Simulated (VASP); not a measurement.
BP: elastic constants with LDA

Crystal: BP.

```
CELL_PARAMETERS angstrom
0.00000 2.20697 2.20697
2.20697 0.00000 2.20697
2.20697 2.20697 0.00000
ATOMIC_POSITIONS crystal
B 0.00000 0.00000 0.00000
P 0.75000 0.75000 0.75000
```

| Quantity | Value |
| --- | --- |
| Program | VASP 6.6.1 |
| Task | elastic constants |
| Functional | LDA |
| Potentials or basis | VASP PAW LDA potentials, release 64 (B, P) |
| Cutoff | 600 eV |
| k mesh | 8 × 8 × 8 |
| Occupations | gaussian, width 0.01 eV |
| Spin | no spin polarisation |
| Dipole correction | no |
| Ions in elastic constants | relaxed |
| Further INCAR settings | ALGO = Normal; EDIFF = 1e-08; NBANDS = 11; IBRION = 6; POTIM = 0.015; NSW = 1; ISIF = 3 |

```yaml
Elastic_constants_C11_C12_C44: 401, 117, 212 GPa
Voigt_bulk_modulus: 211 GPa
Highest_phonon_frequency_at_Γ_LO-TO_splitting_left_out: 863 cm⁻¹
```

Phonon frequencies in cm⁻¹ (negative: imaginary):
```tsv
q point	frequencies
(0.000, 0.000, 0.000)	0 0 0 863 863 863
```

Elastic tensor in Voigt notation (GPa, in the Cartesian axes of the cell as first typed):
```
401 117 117   0   0   0
117 401 117   0   0   0
117 117 401   0   0   0
  0   0   0 212   0   0
  0   0   0   0 212   0
  0   0   0   0   0 212
```

Clamped-ion elastic tensor (GPa):
```
401 117 117   0   0   0
117 401 117   0   0   0
117 117 401   0   0   0
  0   0   0 250   0   0
  0   0   0   0 250   0
  0   0   0   0   0 250
```

It took 3.4 min on 1 thread of Intel(R) Xeon(R) 6975P-C (Granite Rapids) (shared host), peak memory 0.19 GiB.

Pressure term: the cell is under a pressure of 9.9 GPa, the mean of the first three numbers on the first "in kB" line of OUTCAR. With IBRION = 6, VASP's tables follow a convention in which the nine constants of the upper-left block (C11, C12, …, C33) lack the cell's pressure, while stability, moduli and sound speeds follow from the slopes of stress against strain, which include it. So 9.9 GPa was added to those nine, and the others, such as C44, are unchanged. That makes C11 401 GPa in place of 391, and the Voigt bulk modulus 211 GPa in place of 202.

Caveat: the cell is under stress, which shifts elastic constants.
